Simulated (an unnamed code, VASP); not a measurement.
## One calculation of Co, two programs

```
Co
1.0
     0.00000    2.36454    2.36454
     2.36454    0.00000    2.36454
     2.36454    2.36454    0.00000
Co
2
Direct
  0.12500 0.12500 0.12500
  0.87500 0.87500 0.87500
```

Alike in both runs: task single point; functional LDA; k mesh 13 × 13 × 13; occupations fermi-dirac, width 0.1 eV; no spin polarisation.

|  | VASP | unnamed code |
| --- | --- | --- |
| version | VASP 6.6.1 | unnamed code |
| potentials or method | VASP PAW LDA potentials, release 64 (Co_sv), cutoff 600 eV | plane waves (420 eV) with PAW, scalar-relativistic |
| valence electrons in the cell | 34 | 34 |

|  | VASP | unnamed code | unnamed code less VASP |
| --- | --- | --- | --- |
| pressure (GPa) | 4.4 | 7.4 | +2.97 |

LDA's correlation is that of Perdew and Zunger in VASP and of Perdew and Wang (1992) in the unnamed code.

How long it took:

- unnamed code: 1.1 s of wall time on 2 threads of an Arm Neoverse V2, started by `dft run input.yaml --threads 2 --pin off --max-ram 5120MiB --backend cpu --events-out ev --progress --plain --runs-dir out`.

Each time is that of a single run on a shared host, so it is rough. A time includes anything else that the run computed. The unnamed code was a development build.
